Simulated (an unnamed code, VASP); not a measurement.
# Two plane-wave programs on MnF2

File INCAR:

```
SYSTEM = MnF2
ALGO     = Normal         ! electronic algorithm
EDIFF    = 1E-6           ! SCF threshold, eV
ENCUT    = 520            ! plane-wave cutoff, eV
GGA      = PE             ! functional
ISIF     = 2              ! what is computed and relaxed
ISMEAR   = 0              ! smearing method
ISPIN    = 2              ! spin polarisation
LASPH    = .TRUE.         ! aspherical terms in the spheres
LCHARG   = .TRUE.         ! write CHGCAR
LELF     = .TRUE.         ! ELF
LMAXMIX  = 4              ! l up to which the mixer works
LORBIT   = 11             ! projections on sites
LREAL    = .FALSE.        ! projectors in reciprocal space
LVHAR    = .TRUE.       
LWAVE    = .FALSE.        ! write WAVECAR
MAGMOM   = 4.79 0 0       ! initial moments
NBANDS   = 24             ! bands
NELM     = 150            ! most SCF steps
PREC     = Accurate       ! precision mode
SIGMA    = 0.02           ! smearing width, eV
```

Contents of KPOINTS:

```
k-points
0
G
  10 10 10
  0 0 0
```

POSCAR

```
MnF2
1.0
    0.0000000000      2.6179783000      2.6179783000
    2.6179783000      0.0000000000      2.6179783000
    2.6179783000      2.6179783000      0.0000000000
Mn F
1 2
Direct
    0.0000000000      0.0000000000      0.0000000000
    0.2500000000      0.2500000000      0.2500000000
    0.7500000000      0.7500000000      0.7500000000
```

Input for the unnamed code:

```yaml
crystal:
  lattice:
    - [0.0, 2.6179783, 2.6179783]
    - [2.6179783, 0.0, 2.6179783]
    - [2.6179783, 2.6179783, 0.0]
  atoms:
    - { symbol: Mn, position: [0.0, 0.0, 0.0], spin: 4.79 }
    - { symbol: F, position: [0.25, 0.25, 0.25] }
    - { symbol: F, position: [0.75, 0.75, 0.75] }
basis:
  ecutwfc: 420
kpoints:
  mp_grid: { grid: [10, 10, 10] }
  band_path: { path: [VBM, CBM], npoints: 2 }
hamiltonian:
  xc: pbe
scf:
  occupations: { method: gaussian, width: 0.02 }
output:
  forces: false
  stress: false
  eigenvalues: true
  populations: true
magnetization:
  spin_polarized: true
checkpoint:
  read: start.run
  write: ck
  compress: false
  write_wavefunctions: false
  write_every: 100000
```

Alike in both runs: task single point; functional PBE; k mesh 10 × 10 × 10; occupations gaussian, width 0.02 eV; collinear spin.

|  | VASP | unnamed code |
| --- | --- | --- |
| version | VASP 6.6.1 | unnamed code |
| potentials or method | VASP PAW PBE potentials, release 64 (Mn_pv, F) | scalar-relativistic, plane waves, PAW |
| plane-wave cutoff (eV) | 520 | 420 |
| valence electrons in the cell | 27 | 29 |

VASP gave:

| Item | Value |
| --- | --- |
| gap on the k mesh at the Fermi level (eV) | 1.95 |
| least direct gap on the mesh (eV) | 1.95 |
| net moment per atom (μB) | 1.67 |
| size of the moment on the site where the two differ most (μB) | 4.61 |

Problem. Which values does the unnamed code return?

Solution. gap on the k mesh at the Fermi level (eV): 1.92; least direct gap on the mesh (eV): 1.92; net moment per atom (μB): 1.67; size of the moment on the site where the two differ most (μB): 4.35.

Site moments also hang on the region over which each program counts them. The functional is the same, so the differences come from potentials, cutoffs and numerics. VASP's potentials hold 27 valence electrons a cell and the unnamed code's 29, so a difference there can come from the potentials and not from the codes. The unnamed code's warnings: stability check not made.

How long it took:

|  | unnamed code | VASP |
| --- | --- | --- |
| wall time | 4 s | not given |
| run on | 1 thread | 1 core |
| processor | Arm Neoverse V2 | virtual AMD Turin |
| launch command | `dft run input.yaml --threads 1 --pin off --max-ram 3072MiB --backend cpu --events-out ev --progress --plain --runs-dir out` | `mpirun -np 1 vasp_std > vasp.out` |

Each run was timed once on a shared host, so it is rough. A time includes anything else that the run computed. The unnamed code was a development build.
